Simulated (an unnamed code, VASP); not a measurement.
# GaN in VASP and in the unnamed code

Contents of INCAR:

```
SYSTEM = GaN
PREC = Accurate
ENCUT = 520
EDIFF = 1E-6
ISMEAR = 0
SIGMA = 0.05
LREAL = .False.
LASPH = .True.
NELM = 60
ALGO = Normal
ISIF = 2
LWAVE = .False.
LCHARG = .False.
GGA = PE
NBANDS = 36
```

KPOINTS

```
Automatic mesh
0
Gamma
  10 10 4
  0 0 0
```

The input POSCAR:

```
GaN
1.0
    2.2742384928     -2.2742384928      0.0000000000
    2.2742384928      0.0000000000     -2.2742384928
    5.6855962319      3.9799173623      3.9799173623
Ga N
3 3
Direct
    0.8020750000     -0.1979250000      0.7917000000
    0.2187416667      0.2187416667      0.4583666667
    0.6354083333      0.6354083333      0.1250333333
    0.4479083333      0.4479083333      0.8750333333
    0.8645750000     -0.1354250000      0.5417000000
    0.2812416667      0.2812416667      0.2083666667
```

Input for the unnamed code:

```yaml
crystal:
  lattice:
    - [2.2742384928, -2.2742384928, 0.0]
    - [2.2742384928, 0.0, -2.2742384928]
    - [5.6855962319, 3.9799173623, 3.9799173623]
  atoms:
    - { symbol: Ga, position: [0.802075, -0.197925, 0.7917] }
    - { symbol: Ga, position: [0.2187416667, 0.2187416667, 0.4583666667] }
    - { symbol: Ga, position: [0.6354083333, 0.6354083333, 0.1250333333] }
    - { symbol: "N", position: [0.4479083333, 0.4479083333, 0.8750333333] }
    - { symbol: "N", position: [0.864575, -0.135425, 0.5417] }
    - { symbol: "N", position: [0.2812416667, 0.2812416667, 0.2083666667] }
basis:
  ecutwfc: 420
kpoints:
  mp_grid: { grid: [10, 10, 4] }
hamiltonian:
  xc: pbe
scf:
  occupations: { method: gaussian, width: 0.05 }
output:
  forces: true
  stress: true
  eigenvalues: true
```

Alike in both runs: task single point; functional PBE; k mesh 10 × 10 × 4; occupations gaussian, width 0.05 eV; no spin polarisation.

|  | VASP | unnamed code |
| --- | --- | --- |
| version | VASP 6.6.1 | unnamed code |
| potentials or method | VASP PAW PBE potentials, release 64 (Ga_d, N), cutoff 520 eV | scalar-relativistic, plane waves, PAW |
| valence electrons in the cell | 54 | 54 |

The unnamed code gave:

- gap on the k mesh at the Fermi level (eV): 0.33
- least direct gap on the mesh (eV): 0.33
- pressure (GPa): 0.1
- traceless stress, the component that is largest in VASP (GPa): -8.63
- rms of the force components (eV/Å): 0.418

Problem. Which values does VASP return?

Solution. gap on the k mesh at the Fermi level (eV): 0.34; least direct gap on the mesh (eV): 0.34; pressure (GPa): 0.1; traceless stress, the component that is largest in VASP (GPa): -8.63; rms of the force components (eV/Å): 0.418.

Atom by atom the forces differ by 0.003 eV/Å (rms over components).

Time and hardware:

- unnamed code: 8.6 s of wall time on 2 threads of an Arm Neoverse V2, started by `dft run input.yaml --threads 2 --pin off --max-ram 5120MiB --backend cpu --events-out ev --progress --plain --runs-dir out`.

Each run was timed once on a shared host, so it is rough. A run may also have computed things that aren't shown. The unnamed code was a development build. These times show the scale of the cost.
